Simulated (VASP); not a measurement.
Input of a VASP 6.6.1 run:

INCAR

```
SYSTEM = TiN
PREC = Accurate
ENCUT = 600
EDIFF = 1E-7
ISMEAR = 0
SIGMA = 0.1
LREAL = .FALSE.
LASPH = .TRUE.
NELM = 120
ALGO = Normal
ISIF = 3
LWAVE = .FALSE.
LCHARG = .FALSE.
IBRION = 2
NSW = 100
EDIFFG = -0.002
GGA_COMPAT = .FALSE.
NELMIN = 4
```

KPOINTS

```
regular mesh
0
G
  18 18 18
  0 0 0
```

POSCAR

```
TiN
1.0
    0.0000000000      2.0864398399      2.0864398399
    2.0864398399      0.0000000000      2.0864398399
    2.0864398399      2.0864398399      0.0000000000
Ti N
1 1
Direct
    0.0000000000      0.0000000000      0.0000000000
    0.5000000000      0.5000000000      0.5000000000
```

Potentials or basis: VASP PAW LDA potentials, release 64 (Ti_sv, N).

Launch:

```bash
$ cat potpaw_LDA.64/Ti_sv/POTCAR potpaw_LDA.64/N/POTCAR > POTCAR
$ mpirun -np 1 vasp_std > vasp.out
```

(1) Predict the relaxed volume.

(2) Predict the band gap on the k mesh.

(3) Predict the space group after relaxing (to 0.1 Å).

(4) Predict the relaxed cell.

Results:

(1) 9.10 Å³/atom.

(2) zero (an odd number of electrons rules out a gap without spin polarisation).

(3) Fm-3m (No. 225).

(4) a = 2.953 Å, b = 2.953 Å, c = 2.953 Å, α = 60.00°, β = 60.00°, γ = 60.00°.

Caveat: an odd number of electrons without spin polarisation forces a metal; a magnetic or distorted state may lie lower.

Timing: the LDA cell relaxation behind this (2 atoms in its input) took 82 s of wall time on one MPI rank of Intel Xeon (Emerald Rapids). The host was shared with other jobs, which can slow a run.
